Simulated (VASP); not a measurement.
# Be (Fm-3m) in VASP: notebook, part 2 of 2

VASP 6.6.1.

### 4 Single point, PBEsol

Contents of INCAR:

```
PREC = Accurate ; ENCUT = 520
EDIFF = 1E-6 ; ISMEAR = 0
SIGMA = 0.1 ; LREAL = F
LASPH = T ; NELM = 60
ALGO = Normal ; ISIF = 2
LWAVE = F ; LCHARG = F
GGA = PS ; NBANDS = 18
```

Contents of KPOINTS:

```
regular mesh
0
Gamma
  6 6 6
```

Contents of POSCAR:

```
Be
1.0
    0.0000000000      3.1461911424      3.1461911424
    3.1461911424      0.0000000000      3.1461911424
    3.1461911424      3.1461911424      0.0000000000
Be
8
Direct
    0.0000000000      0.0000000000      0.0000000000
    0.0000000000      0.0000000000      0.5000000000
    0.0000000000      0.5000000000      0.0000000000
    0.0000000000      0.5000000000      0.5000000000
    0.5000000000      0.0000000000      0.0000000000
    0.5000000000      0.0000000000      0.5000000000
    0.5000000000      0.5000000000      0.0000000000
    0.5000000000      0.5000000000      0.5000000000
```

Potentials or basis: VASP PAW PBE potentials, release 64 (Be).

Run with:

```
> cat potpaw_PBE.64/Be/POTCAR > POTCAR
> mpirun -np 1 vasp_std > vasp.out
```

OUTCAR:

```text
PREC = Accurate
   ENCUT = 520
   EDIFF = 1E-6
   ISMEAR = 0
   LREAL = F
   LASPH = T
   NELM = 60
   ISIF = 2
   GGA = PS

 ion  position               nearest neighbor table
   1  0.000  0.000  0.000-   2 2.22   3 2.22   5 2.22   2 2.22   4 2.22   6 2.22   3 2.22   4 2.22
                             7 2.22   5 2.22   6 2.22   7 2.22
   2  0.000  0.000  0.500-   1 2.22   4 2.22   6 2.22   1 2.22   3 2.22   5 2.22   3 2.22   4 2.22
                             8 2.22   5 2.22   6 2.22   8 2.22
   3  0.000  0.500  0.000-   1 2.22   4 2.22   7 2.22   2 2.22   4 2.22   8 2.22   1 2.22   2 2.22
                             5 2.22   5 2.22   7 2.22   8 2.22
   4  0.000  0.500  0.500-   2 2.22   3 2.22   8 2.22   1 2.22   3 2.22   7 2.22   1 2.22   2 2.22
                             6 2.22   6 2.22   7 2.22   8 2.22
   5  0.500  0.000  0.000-   1 2.22   6 2.22   7 2.22   2 2.22   6 2.22   8 2.22   3 2.22   7 2.22
                             8 2.22   1 2.22   2 2.22   3 2.22
   6  0.500  0.000  0.500-   2 2.22   5 2.22   8 2.22   1 2.22   5 2.22   7 2.22   4 2.22   7 2.22
                             8 2.22   1 2.22   2 2.22   4 2.22
   7  0.500  0.500  0.000-   3 2.22   5 2.22   8 2.22   4 2.22   6 2.22   8 2.22   1 2.22   5 2.22
                             6 2.22   1 2.22   3 2.22   4 2.22
   8  0.500  0.500  0.500-   4 2.22   6 2.22   7 2.22   3 2.22   5 2.22   7 2.22   2 2.22   5 2.22
                             6 2.22   2 2.22   3 2.22   4 2.22
[... 534 lines left out ...]
     17      15.8295      0.00000
     18      15.8295      0.00000

------------------------ aborting loop because EDIFF is reached ----------------------------------------

  FORCE on cell =-STRESS in cart. coord.  units (eV):
  Direction    XX          YY          ZZ          XY          YZ          ZX
  --------------------------------------------------------------------------------------
  -------------------------------------------------------------------------------------
  Total        0.2979142      0.2979142      0.2979142      0.0000000      0.0000000     -0.0000000
  in kB        7.6633107      7.6633107      7.6633107      0.0000000      0.0000000     -0.0000000
  external PRESSURE =       7.6633107 kB  Pullay stress =       0.0000000 kB

 VOLUME and BASIS-vectors are now :
 -----------------------------------------------------------------------------
  energy-cutoff  :      520.00
  volume of cell :       62.29
      direct lattice vectors                 reciprocal lattice vectors
     0.000000000  3.146191142  3.146191142    -0.158922321  0.158922321  0.158922321
     3.146191142  0.000000000  3.146191142     0.158922321 -0.158922321  0.158922321
     3.146191142  3.146191142  0.000000000     0.158922321  0.158922321 -0.158922321

 POSITION                                       TOTAL-FORCE (eV/Angst)
 -----------------------------------------------------------------------------------
      0.00000      0.00000      0.00000         0.000000     -0.000000     -0.000000
      1.57310      1.57310      0.00000         0.000000     -0.000000      0.000000
      1.57310      0.00000      1.57310        -0.000000      0.000000      0.000000
      3.14619      1.57310      1.57310         0.000000      0.000000      0.000000
      0.00000      1.57310      1.57310        -0.000000     -0.000000     -0.000000
      1.57310      3.14619      1.57310         0.000000      0.000000     -0.000000
      1.57310      1.57310      3.14619         0.000000      0.000000     -0.000000
      3.14619      3.14619      3.14619        -0.000000      0.000000     -0.000000
 -----------------------------------------------------------------------------------
    total drift:                               -0.000000     -0.000000     -0.000000

  FREE ENERGIE OF THE ION-ELECTRON SYSTEM (eV)
  ---------------------------------------------------
  free  energy   TOTEN  =       -31.4003938654 eV

  energy  without entropy=      -31.3972777885  energy(sigma->0) =      -31.39883583
```

OSZICAR:

```text
N       E                     dE             d eps       ncg     rms          rms(c)
DAV:   1     0.925014692909E+01    0.92501E+01   -0.63504E+03   576   0.761E+02
DAV:   2    -0.302649515283E+02   -0.39515E+02   -0.36185E+02   804   0.141E+02
DAV:   3    -0.315048362282E+02   -0.12399E+01   -0.12249E+01   744   0.189E+01
DAV:   4    -0.315117254684E+02   -0.68892E-02   -0.68840E-02   730   0.180E+00
DAV:   5    -0.315117692523E+02   -0.43784E-04   -0.43779E-04   728   0.117E-01    0.232E+00
DAV:   6    -0.314316055701E+02    0.80164E-01   -0.66396E-03   702   0.969E-01    0.142E+00
DAV:   7    -0.314004215892E+02    0.31184E-01   -0.68727E-03   628   0.980E-01    0.257E-02
DAV:   8    -0.314003895012E+02    0.32088E-04   -0.80460E-06   762   0.268E-02    0.107E-02
DAV:   9    -0.314003948461E+02   -0.53449E-05   -0.17073E-06   548   0.938E-03    0.105E-03
DAV:  10    -0.314003938654E+02    0.98063E-06   -0.10833E-07   398   0.415E-03
   1 F= -.31400394E+02 E0= -.31398836E+02  d E =-.311608E-02
```

stdout:

```text
POSCAR found type information on POSCAR Be
 POSCAR found :  1 types and       8 ions
 scaLAPACK will be used
 -----------------------------------------------------------------------------
|                                                                             |
|                                                                             |
|     You enforced a specific xc type in the INCAR file but a different       |
|     I HOPE YOU KNOW WHAT YOU ARE DOING!                                     |
|                                                                             |
 -----------------------------------------------------------------------------

 LDA part: xc-table for (Slater+PW92), standard interpolation
 POSCAR, INCAR and KPOINTS ok, starting setup
 FFT: planning ... GRIDC
 FFT: planning ... GRID_SOFT
 FFT: planning ... GRID
 WAVECAR not read
 entering main loop
```

It took 34 s on 1 thread of Intel Xeon 8259CL, shared host; peak memory 0.19 GiB.

Results:

* Free energy: -31.4004 eV
* Pressure: 0.8 GPa
* Band gap on the k mesh: zero (bands 8 and 9 overlap by 0.89 eV)

Caveat: the PAW data sets were made with another functional, which shifts forces and pressure a little.

### 5 Summary

| task | cell | k mesh | cutoff (eV) | gap on the mesh (eV) | pressure (GPa) |
| --- | --- | --- | --- | --- | --- |
| single point | a = 2.225 Å, angles 60.0°, 1 atom, atomic positions A | 30 × 30 × 30 | 520 | none | 0.4 |
| relaxation of cell and atoms | relaxed from a = 2.229 Å, angles 60.0°, 1 atom, atomic positions A | 30 × 30 × 30 | 600 | none | 0.0 |
| single point | a = 4.449 Å, angles 60.0°, 8 atoms, atomic positions B | 6 × 6 × 6 | 520 | none | 0.8 |

Alike in all rows: level PBEsol; potentials or basis VASP PAW PBE potentials, release 64 (Be); no spin polarisation; smearing gaussian 0.1 eV.

Caveats: the PAW data sets were made with another functional, which shifts forces and pressure a little.

Absolute energies hang on the potentials; compare differences alone.
